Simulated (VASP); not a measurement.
# Sb (R-3m) in VASP: notebook

Runs on Sb. Level: r2SCAN. Tasks: single point.

Everything below comes from runs of VASP 6.6.1. Logs are shortened: lines on timing, memory, paths and dates and some standing lists are left out, and cuts for length are marked.

### 1 The cell of the first run

It takes space group R-3m (No. 166, trigonal). Conventional cell: a = 4.341 Å, b = 4.341 Å, c = 11.600 Å, α = 90.00°, β = 90.00°, γ = 120.00°. Sb (site symmetry 3m) has 6 Sb at 2.92 to 3.44 Å within 3.8 Å.

### 2 Single point, r2SCAN

POSCAR reads:

```
Sb
1.0
    2.1705219214      1.2531514156      3.8667445430
   -2.1705219214      1.2531514156      3.8667445430
    0.0000000000     -2.5063028312      3.8667445430
Sb
2
Direct
    0.7685294173      0.7685294173      0.7685294173
    0.2314705827      0.2314705827      0.2314705827
```

INCAR.step1 reads:

```
SYSTEM = Sb
PREC = Accurate
ENCUT = 550
ISMEAR = -1
SIGMA = 0.05
LREAL = .FALSE.
LASPH = .TRUE.
NELM = 120
NBANDS = 12
GGA = PE
ALGO = Normal
EDIFF = 1E-5
LWAVE = .TRUE.
LCHARG = .FALSE.
GGA_COMPAT = .FALSE.
```

INCAR.step2 reads:

```
SYSTEM = Sb
PREC = Accurate
ENCUT = 550
EDIFF = 1E-6
ISMEAR = -1
SIGMA = 0.05
LREAL = .FALSE.
LASPH = .TRUE.
NELM = 120
ALGO = Normal
ISIF = 2
LWAVE = .FALSE.
LCHARG = .TRUE.
METAGGA = R2SCAN
LMIXTAU = .TRUE.
LELF = .TRUE.
LVHAR = .TRUE.
NBANDS = 12
ISTART = 1
GGA_COMPAT = .FALSE.
```

KPOINTS reads:

```
regular mesh
0
G
  14 14 14
  0 0 0
```

Potentials or basis: VASP PAW PBE potentials, release 64 (Sb).

On the command line:

```bash
$ cat potpaw_PBE.64/Sb/POTCAR > POTCAR
$ cp INCAR.step1 INCAR
$ mpirun -np 1 vasp_std > vasp.out
$ cp INCAR.step2 INCAR
$ mpirun -np 1 vasp_std > vasp.out
```

OUTCAR:

```text
SYSTEM = Sb
   PREC = Accurate
   ENCUT = 550
   EDIFF = 1E-6
   ISMEAR = -1
   LREAL = .FALSE.
   LASPH = .TRUE.
   NELM = 120
   ISIF = 2
   METAGGA = R2SCAN
   ISTART = 1

 ion  position               nearest neighbor table
   1  0.769  0.769  0.769-   2 2.92   2 2.92   2 2.92   2 3.44   2 3.44   2 3.44
   2  0.231  0.231  0.231-   1 2.92   1 2.92   1 2.92   1 3.44   1 3.44   1 3.44

  LATTYP: Found a trigonal (rhomboedric) cell.
 ALAT       =     4.6079569489
 COS(alpha) =     0.5562467747

  Lattice vectors:

 A1 = (   2.1705219214,   1.2531514156,   3.8667445430)
 A2 = (  -2.1705219214,   1.2531514156,   3.8667445430)
 A3 = (   0.0000000000,  -2.5063028312,   3.8667445430)

Analysis of symmetry for initial positions (statically):
=====================================================================
 Subroutine PRICEL returns:
 Original cell was already a primitive cell.

 Routine SETGRP: Setting up the symmetry group for a
 trigonal (rhombohedral) supercell.

 Subroutine GETGRP returns: Found 12 space group operations
 (whereof 12 operations were pure point group operations)
 out of a pool of 12 trial point group operations.

The static configuration has the point symmetry D_3d.

Analysis of symmetry for dynamics (positions and initial velocities):
=====================================================================
 Subroutine PRICEL returns:
 Original cell was already a primitive cell.

 Routine SETGRP: Setting up the symmetry group for a
 trigonal (rhombohedral) supercell.

 Subroutine GETGRP returns: Found 12 space group operations
 (whereof 12 operations were pure point group operations)
 out of a pool of 12 trial point group operations.

The dynamic configuration has the point symmetry D_3d.

 Subroutine INISYM returns: Found 12 space group operations
 (whereof 12 operations are pure point group operations),
 and found     1 'primitive' translations

----------------------------------------------------------------------------------------

                                     Primitive cell

  volume of cell :      63.1051

  direct lattice vectors                    reciprocal lattice vectors
     2.170521921  1.253151416  3.866744543     0.230359341  0.132998028  0.086205160
    -2.170521921  1.253151416  3.866744543    -0.230359341  0.132998028  0.086205160
     0.000000000 -2.506302831  3.866744543     0.000000000 -0.265996055  0.086205160

  length of vectors
     4.607956949  4.607956949  4.607956949     0.279616221  0.279616221  0.279616221

  position of ions in fractional coordinates (direct lattice)
     0.768529417  0.768529417  0.768529417
     0.231470583  0.231470583  0.231470583

  ion indices of the primitive-cell ions
   primitive index   ion index
                 1           1
                 2           2

----------------------------------------------------------------------------------------

 KPOINTS: regular mesh

Automatic generation of k-mesh.
 Grid dimensions read from file:
 generate k-points for:   14   14   14

 Generating k-lattice:

  Cartesian coordinates                     Fractional coordinates (reciprocal lattice)
     0.016454239  0.009499859  0.006157511     0.071428571  0.000000000 -0.000000000
    -0.016454239  0.009499859  0.006157511     0.000000000  0.071428571 -0.000000000
     0.000000000 -0.018999718  0.006157511    -0.000000000 -0.000000000  0.071428571

  Length of vectors
     0.019972587  0.019972587  0.019972587

  Shift w.r.t. Gamma in fractional coordinates (k-lattice)
     0.000000000  0.000000000  0.000000000

 Subroutine IBZKPT returns following result:
 ===========================================

 Found    288 irreducible k-points:

 Following reciprocal coordinates:
            Coordinates               Weight
  0.000000  0.000000  0.000000      1.000000
  0.071429  0.000000 -0.000000      6.000000
  0.142857  0.000000 -0.000000      6.000000
  0.214286  0.000000 -0.000000      6.000000
  0.285714  0.000000 -0.000000      6.000000
  0.357143  0.000000 -0.000000      6.000000
[... 16 lines left out ...]
  0.214286  0.142857  0.000000     12.000000
  0.285714  0.142857  0.000000     12.000000
 [... further k-points ...]
   k-points           NKPTS =    288   k-points in BZ     NKDIM =    288   number of bands    NBANDS=     12
   number of dos      NEDOS =    301   number of ions     NIONS =      2
   total plane-waves  NPLWV =  46656
   dimension x,y,z NGX =    36 NGY =   36 NGZ =   36
   dimension x,y,z NGXF=    72 NGYF=   72 NGZF=   72
   ions per type =               2
   NGX,Y,Z   is equivalent  to a cutoff of  12.99, 12.99, 12.99 a.u.
   NGXF,Y,Z  is equivalent  to a cutoff of  25.98, 25.98, 25.98 a.u.
 SYSTEM =  Sb
   PREC   = accura    normal or accurate (medium, high low for compatibility)
   ISTART =      1    job   : 0-new  1-cont  2-samecut
   ICHARG =      0    charge: 1-file 2-atom 10-const
   ISPIN  =      1    spin polarized calculation?
   LNONCOLLINEAR =      F non collinear calculations
   LSORBIT =      F    spin-orbit coupling
   LASPH  =      T    aspherical Exc in radial PAW
   ENCUT  =  550.0 eV  40.42 Ry    6.36 a.u.   8.81  8.81  8.81*2*pi/ulx,y,z
   NELM   =    120;   NELMIN=  2; NELMDL=  0     # of ELM steps
   EDIFF  = 0.1E-05   stopping-criterion for ELM
   LREAL  =      F    real-space projection
   EDIFFG = 0.1E-04   stopping-criterion for IOM
   NSW    =      0    number of steps for IOM
   IBRION =     -1    ionic relax: 0-MD 1-quasi-New 2-CG
   NFREE  =      0    steps in history (QN), initial steepest desc. (CG)
   ISIF   =      2    stress and relaxation
   ISYM   =      2    0-nonsym 1-usesym 2-fastsym
   POTIM  = 0.5000    time-step for ionic-motion
   TEBEG  =    0.0;   TEEND  =   0.0 temperature during run
   PSTRESS=    0.0 pullay stress
   NELECT =      10.0000    total number of electrons
   NUPDOWN=      -1.0000    fix difference up-down
   EMIN   =  10.00;   EMAX   =-10.00  energy-range for DOS
   EFERMI =   0.00;   METHOD = LEGACY
   ISMEAR =    -1;   SIGMA  =   0.05  broadening in eV -4-tet -1-fermi 0-gaus
   EFERMI_NEDOS =   21; number of points for ismear=-14 and -15
   IALGO  =     38    algorithm
   IMIX   =      4    mixing-type and parameters
     AMIX     =   0.40;   BMIX     =  1.00
     AMIX_MAG =   1.60;   BMIX_MAG =  1.00
  volume/ion in A,a.u.               =      31.55       212.93
  Fermi-wavevector in a.u.,A,eV,Ry     =   0.885904  1.674116 10.678205  0.784826
  Thomas-Fermi vector in A             =   2.006999
   LORBIT       =      0    0 simple, 1 ext, 2 COOP (PROOUT), +10 PAW based schemes
   METAGGA = R2SCAN    functional components
   LHFCALC =     F    Hartree Fock is set to
   AEXX    =    0.0000 exact exchange contribution
   IVDW    =     0    specifies the selected vdW correction
   LEPSILON=     F    determine dielectric tensor
   LRPA    =     F    only Hartree local field effects (RPA)
 non-spin polarized calculation
  energy-cutoff  :      550.00
  volume of cell :       63.11
 maximum number of plane-waves:      1870
   NGX = 17   NGY = 17   NGZ = 17

 number of electron      10.0000000 magnetization

 Free energy of the ion-electron system (eV)
  ---------------------------------------------------
  ext. energy  EPLUGINS =         0.00000000
  ---------------------------------------------------
  free energy    TOTEN  =       -51.39249474 eV

  energy without entropy =      -51.39161682  energy(sigma->0) =      -51.39205578

 E-fermi :   6.8107     XC(G=0):  -9.7839

 val. band max:        6.7601681488   @ k =   0.4286   0.0714   0.0714
 cond. band min:       6.8511335675   @ k =   0.3571   0.1429   0.1429
 fundamental gap:      0.0909654187
 Fermi energy:         6.8107319372

 k-point     1 :       0.0000    0.0000    0.0000
  band No.  band energies     occupation
      1      -6.3412      2.00000
      2       1.6757      2.00000
      3       4.4920      2.00000
      4       4.8069      2.00000
      5       4.8069      2.00000
      6       8.6417      0.00000
      7       9.3697      0.00000
      8       9.3697      0.00000
      9      12.3022      0.00000
     10      12.3022      0.00000
     11      12.5226      0.00000
     12      13.8963      0.00000

 k-point     2 :       0.0714    0.0000   -0.0000
  band No.  band energies     occupation
      1      -6.2838      2.00000
      2       1.4190      2.00000
      3       4.5251      2.00000
      4       4.7860      2.00000
      5       4.8788      2.00000
      6       8.6651      0.00000
      7       9.2289      0.00000
      8       9.2610      0.00000
      9      11.9866      0.00000
     10      12.2732      0.00000
     11      12.3135      0.00000
     12      14.2858      0.00000

 k-point     3 :       0.1429    0.0000   -0.0000
  band No.  band energies     occupation
      1      -6.1123      2.00000
      2       0.7774      2.00000
      3       4.5286      2.00000
      4       4.7312      2.00000
      5       5.1058      2.00000
      6       8.5803      0.00000
      7       8.9019      0.00000
      8       8.9547      0.00000
      9      11.6532      0.00000
     10      12.1643      0.00000
     11      12.4041      0.00000
     12      15.1751      0.00000
[... 286 lines left out ...]
 k-point    23 :       0.2143    0.1429    0.0000
  band No.  band energies     occupation
      1      -5.8596      2.00000
      2       0.2236      2.00000
      3       3.7998      2.00000
      4       4.1858      2.00000
      5       5.9169      2.00000
      6       7.6278      0.00000
      7       9.0797      0.00000
      8       9.7941      0.00000
      9      11.2994      0.00000
     10      12.9706      0.00000
     11      13.4588      0.00000
     12      14.7425      0.00000

 k-point    24 :       0.2857    0.1429    0.0000
  band No.  band energies     occupation
      1      -5.5537      2.00000
      2      -0.4478      2.00000
      3       3.6488      2.00000
      4       4.0507      2.00000
      5       5.5878      2.00000
      6       7.8889      0.00000
      7       9.1391      0.00000
      8       9.5052      0.00000
      9      11.0833      0.00000
     10      13.4934      0.00000
     11      14.0119      0.00000
     12      15.6301      0.00000

 [... further k-points ...]

------------------------ aborting loop because EDIFF is reached ----------------------------------------

  FORCE on cell =-STRESS in cart. coord.  units (eV):
  Direction    XX          YY          ZZ          XY          YZ          ZX
  --------------------------------------------------------------------------------------
  -------------------------------------------------------------------------------------
  Total        0.0511947      0.0511947      0.0322701      0.0000000      0.0000000      0.0000000
  in kB        1.2997845      1.2997845      0.8193056      0.0000000      0.0000000      0.0000000
  external PRESSURE =       1.1396249 kB  Pullay stress =       0.0000000 kB

 VOLUME and BASIS-vectors are now :
 -----------------------------------------------------------------------------
  energy-cutoff  :      550.00
  volume of cell :       63.11
      direct lattice vectors                 reciprocal lattice vectors
     2.170521921  1.253151416  3.866744543     0.230359341  0.132998028  0.086205160
    -2.170521921  1.253151416  3.866744543    -0.230359341  0.132998028  0.086205160
     0.000000000 -2.506302831  3.866744543     0.000000000 -0.265996055  0.086205160

 POSITION                                       TOTAL-FORCE (eV/Angst)
 -----------------------------------------------------------------------------------
      0.00000      0.00000      8.91512         0.000000      0.000000     -0.054025
      0.00000      0.00000      2.68511         0.000000     -0.000000      0.054025
 -----------------------------------------------------------------------------------
    total drift:                               -0.000000      0.000000     -0.000000

  FREE ENERGIE OF THE ION-ELECTRON SYSTEM (eV)
  ---------------------------------------------------
  free  energy   TOTEN  =       -51.3924947390 eV

  energy  without entropy=      -51.3916168214  energy(sigma->0) =      -51.39205578
```

Run time: 25 min. Hardware: 1 thread of Oxide Virtual Turin-like, shared host; peak memory 0.33 GiB.

Results:

| Property | Result |
| --- | --- |
| Free energy | -51.3925 eV |
| Pressure | 0.1 GPa |
| Largest force | 0.054 eV/Å |
| Band gap on the k mesh | zero (bands 5 and 6 overlap by 0.28 eV) |

Forces on the atoms (eV/Å):
```
Sb   0.000  0.000 -0.054
Sb   0.000  0.000  0.054
```

Levels at points of the mesh, in eV from the Fermi level:
```
           k point  band 2  band 3  band 4  band 5  band 6  band 7  band 8  band 9
(0.00, 0.00, 0.00)   -5.14   -2.32   -2.00   -2.00    1.83    2.56    2.56    5.49
(0.50, 0.00, 0.00)   -9.93   -2.30   -2.21   -0.42   -0.19    0.26    0.66    7.77
(0.50, 0.50, 0.00)   -8.45   -5.47   -3.90   -3.82    1.64    4.83    5.69    6.81
(0.50, 0.50, 0.50)   -9.14   -1.55   -1.55   -0.48    0.21    0.21    1.27    7.13
```

Caveat: the PAW data sets were made with another functional, which shifts forces and pressure a little; spin-orbit coupling is left out, which moves the levels of the heavy elements.

### 3 Single point, r2SCAN

POSCAR is that of step 2.

INCAR.step1 reads:

```
ALGO     = Normal         # electronic algorithm
EDIFF    = 1E-5           # SCF threshold, eV
ENCUT    = 550            # plane-wave cutoff, eV
GGA      = PE             # functional
GGA_COMPAT= False        
ISMEAR   = -1             # smearing method
LASPH    = True           # aspherical terms in the spheres
LCHARG   = False          # write CHGCAR
LREAL    = False          # projectors in reciprocal space
LWAVE    = True           # write WAVECAR
NBANDS   = 12             # bands
NELM     = 120            # most SCF steps
PREC     = Accurate       # precision mode
SIGMA    = 0.05           # smearing width, eV
```

INCAR.step2 reads:

```
ALGO     = Normal         # electronic algorithm
EDIFF    = 1E-6           # SCF threshold, eV
ENCUT    = 550            # plane-wave cutoff, eV
GGA_COMPAT= False        
ISIF     = 2              # what is computed and relaxed
ISMEAR   = -1             # smearing method
ISTART   = 1            
LASPH    = True           # aspherical terms in the spheres
LCHARG   = False          # write CHGCAR
LMIXTAU  = True         
LREAL    = False          # projectors in reciprocal space
LWAVE    = False          # write WAVECAR
METAGGA  = R2SCAN         # meta-GGA
NBANDS   = 12             # bands
NELM     = 120            # most SCF steps
PREC     = Accurate       # precision mode
SIGMA    = 0.05           # smearing width, eV
```

KPOINTS reads:

```
k-points
0
Gamma
  14 14 14
```

Potentials or basis: VASP PAW PBE potentials, release 64 (Sb).

On the command line:

```bash
$ cat potpaw_PBE.64/Sb/POTCAR > POTCAR
$ cp INCAR.step1 INCAR
$ mpirun -np 1 vasp_std > vasp.out
$ cp INCAR.step2 INCAR
$ mpirun -np 1 vasp_std > vasp.out
```

Run time: 25 min. Hardware: 1 thread of Oxide Virtual Turin-like, shared host; peak memory 0.33 GiB.

The run converged. Its results:

- Free energy: -51.3925 eV
- Pressure: 0.1 GPa
- Largest force: 0.054 eV/Å
- Band gap on the k mesh: zero (bands 5 and 6 overlap by 0.28 eV)

Forces in eV/Å, atoms in the order of the input:
```
Sb   0.000  0.000 -0.054
Sb   0.000  0.000  0.054
```

Levels at points of the mesh, in eV from the Fermi level:
```tsv
k point	band 1	band 2	band 3	band 4	band 5	band 6	band 7	band 8	band 9	band 10
(0.00, 0.00, 0.00)	-13.15	-5.14	-2.32	-2.00	-2.00	1.83	2.56	2.56	5.49	5.49
(0.50, 0.00, 0.00)	-10.80	-9.93	-2.30	-2.21	-0.42	-0.19	0.26	0.66	7.77	8.16
(0.50, 0.50, 0.00)	-10.80	-8.45	-5.47	-3.90	-3.82	1.64	4.83	5.69	6.81	8.85
(0.50, 0.50, 0.50)	-11.79	-9.14	-1.55	-1.55	-0.48	0.21	0.21	1.27	7.13	8.75
```

Caveat: the PAW data sets were made with another functional, which shifts forces and pressure a little; spin-orbit coupling is left out, which moves the levels of the heavy elements.

The gap in the log of VASP goes by the Fermi energy; the results here count the filled bands.